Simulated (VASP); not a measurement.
The system is FePt.

```xyz
2
Lattice="2.7235 0.0000 0.0000 0.0000 2.7235 0.0000 0.0000 0.0000 3.7200" Properties=species:S:1:pos:R:3 pbc="T T T"
Fe    0.0000    0.0000    0.0000
Pt    1.3618    1.3618    1.8600
```

Base run:

| Item | Value |
| --- | --- |
| Program | VASP 6.6.1 |
| Functional | r2SCAN |
| Potentials or basis | VASP PAW PBE potentials, release 64 (Fe, Pt) |
| Cutoff | 520 eV |
| k mesh | 12 × 12 × 9 |
| Occupations | fermi-dirac, width 0.05 eV |
| Spin | collinear spin, ferromagnetic start |
| Starting moments | [3.0, 0.0] μB |

Its results: pressure 2.1 GPa; net moment 3.55 μB per cell; site moments Fe +3.25; Pt +0.33 μB.

Task: The run is repeated on the same cell with these changes: functional from r2SCAN to PBE. What comes out?

Result: Pressure 3.1 GPa; net moment 3.28 μB per cell; site moments Fe +2.93; Pt +0.33 μB.

Caveats: the PAW data sets were made with another functional, which shifts forces and pressure a little (at least some runs); the cell stands under pressure (at least some runs).

Of two timed runs behind this (inputs of 2 atoms), the shorter took 2.1 min of wall time and the longer 7.2 min, on one MPI rank of Intel Xeon Platinum 8259CL (Skylake/Cascade Lake). Launch command: `mpirun -np 1 vasp_std > vasp.out`. The hosts were shared with other jobs, which can slow a run.
